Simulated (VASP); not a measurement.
Input of a VASP 6.6.1 run:

Contents of INCAR:

```
ALGO = Normal ; EDIFF = 1E-6
ENCUT = 500 ; GGA_COMPAT = F
ISIF = 2 ; ISMEAR = 0
LASPH = T ; LCHARG = T
LELF = T ; LREAL = F
LVHAR = T ; LWAVE = F
NBANDS = 17 ; NELM = 120
PREC = Accurate ; SIGMA = 0.01
```

The input KPOINTS:

```
k-points
0
Gamma
  5 5 4
```

The input POSCAR:

```
CaAlSiH
1.0
    4.1432800000      0.0000000000      0.0000000000
   -2.0716400000      3.5881860000      0.0000000000
    0.0000000000      0.0000000000      4.6982260000
Ca Al Si H
1 1 1 1
Direct
    0.0000000000      0.0000000000      0.9999210000
    0.6666666667      0.3333333333      0.4571120000
    0.3333333333      0.6666666667      0.5658920000
    0.6666666667      0.3333333333      0.0837750000
```

Potentials or basis: VASP PAW LDA potentials, release 64 (Ca_sv, Al, Si, H).

Run with:

```sh
$ cat potpaw_LDA.64/Ca_sv/POTCAR potpaw_LDA.64/Al/POTCAR potpaw_LDA.64/Si/POTCAR potpaw_LDA.64/H/POTCAR > POTCAR
$ mpirun -np 1 vasp_std > vasp.out
```

Question: Predict the pressure.

Answer: -3.6 GPa.

Question: Estimate the band gap on the k mesh.

Answer: 0.33 eV (least direct gap 1.29 eV).

Question: Estimate the largest force.

Answer: 0.053 eV/Å.

Stress tensor (GPa, compression positive):
```
-3.62  0.00  0.00
 0.00 -3.62  0.00
 0.00  0.00 -3.49
```

Caveat: the cell stands under tension. A k mesh can miss the band edges.

Time and hardware: the LDA single point behind this (4 atoms in its input) took 12 s (wall time) on one MPI rank of Intel Xeon (Emerald Rapids). The host was shared with other jobs.
